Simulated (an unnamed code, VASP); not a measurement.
**Two plane-wave programs on Sn3H8**

Contents of INCAR:

```
SYSTEM = Sn3H8
PREC     = Accurate       ! precision mode
ENCUT    = 520            ! plane-wave cutoff, eV
EDIFF    = 1E-6           ! SCF threshold, eV
ISMEAR   = 0              ! smearing method
SIGMA    = 0.05           ! smearing width, eV
LREAL    = .False.        ! projectors in reciprocal space
LASPH    = .True.         ! aspherical terms in the spheres
NELM     = 60             ! most SCF steps
ALGO     = Normal         ! electronic algorithm
ISIF     = 2              ! what is computed and relaxed
LWAVE    = .False.        ! write WAVECAR
LCHARG   = .False.        ! write CHGCAR
GGA      = PE             ! functional
IBRION   = 2              ! ionic algorithm
NSW      = 60             ! ionic steps
EDIFFG   = -0.03          ! ionic threshold
```

Contents of KPOINTS:

```
Automatic mesh
0
Gamma
  1 1 1
  0 0 0
```

Contents of POSCAR:

```
Sn3H8
1.0
   11.6000000000      0.0000000000      0.0000000000
    0.0000000000     13.6000000000      0.0000000000
    0.0000000000      0.0000000000     13.9000000000
Sn H
3 8
Direct
    0.5717095852      0.6223281159      0.6196879408
    0.4282904148      0.5000000000      0.5000000000
    0.5717095852      0.3776718841      0.3803120592
    0.4861024763      0.6953459441      0.6911298446
    0.6573166941      0.6953459441      0.5482460369
    0.6573166941      0.5493102878      0.6911298446
    0.3426833059      0.5730178282      0.4285580962
    0.3426833059      0.4269821718      0.5714419038
    0.4861024763      0.3046540559      0.3088701554
    0.6573166941      0.3046540559      0.4517539631
    0.6573166941      0.4506897122      0.3088701554
```

Input for the unnamed code:

```yaml
crystal:
  lattice:
    - [11.6, 0.0, 0.0]
    - [0.0, 13.6, 0.0]
    - [0.0, 0.0, 13.9]
  atoms:
    - { symbol: Sn, position: [0.5717095852, 0.6223281159, 0.6196879408] }
    - { symbol: Sn, position: [0.4282904148, 0.5, 0.5] }
    - { symbol: Sn, position: [0.5717095852, 0.3776718841, 0.3803120592] }
    - { symbol: H, position: [0.4861024763, 0.6953459441, 0.6911298446] }
    - { symbol: H, position: [0.6573166941, 0.6953459441, 0.5482460369] }
    - { symbol: H, position: [0.6573166941, 0.5493102878, 0.6911298446] }
    - { symbol: H, position: [0.3426833059, 0.5730178282, 0.4285580962] }
    - { symbol: H, position: [0.3426833059, 0.4269821718, 0.5714419038] }
    - { symbol: H, position: [0.4861024763, 0.3046540559, 0.3088701554] }
    - { symbol: H, position: [0.6573166941, 0.3046540559, 0.4517539631] }
    - { symbol: H, position: [0.6573166941, 0.4506897122, 0.3088701554] }
basis:
  ecutwfc: 420
kpoints:
  mp_grid: { grid: [1, 1, 1] }
hamiltonian:
  xc: pbe
scf:
  occupations: { method: gaussian, width: 0.05 }
output:
  forces: true
  eigenvalues: true
  populations: true
  write_density: true
  write_potential: true
  elf: true
  volumetric_format: npy
relax:
  adjacent_minimum: "off"
  f_tol: 0.03
  max_steps: 40
```

Alike in both runs: task relaxation of the atoms; functional PBE; k mesh 1 × 1 × 1; occupations gaussian, width 0.05 eV; no spin polarisation.

|  | VASP | unnamed code |
| --- | --- | --- |
| version | VASP 6.6.1 | unnamed code |
| potentials or method | VASP PAW PBE potentials, release 64 (Sn_d, H) | scalar-relativistic, plane waves, PAW |
| plane-wave cutoff (eV) | 520 | 420 |
| valence electrons in the cell | 50 | 50 |

```csv
,VASP,unnamed code,unnamed code less VASP
"gap on the k mesh at the Fermi level, each at its own relaxed structure (eV)",4.52,4.54,+0.013
```

The unnamed code's warnings: xc potential rough in thin density.

How long it took:

- unnamed code: 16 s of wall time on 4 threads of an Arm Neoverse V1, started by `dft run input.yaml --threads 4 --pin off --max-ram 11264MiB --backend cpu --events-out ev --progress --plain --runs-dir out`.

Each run was timed once on a host shared with other jobs, which can slow it. The unnamed code's time covers its whole relaxation, of 6 steps. The unnamed code was a development build.
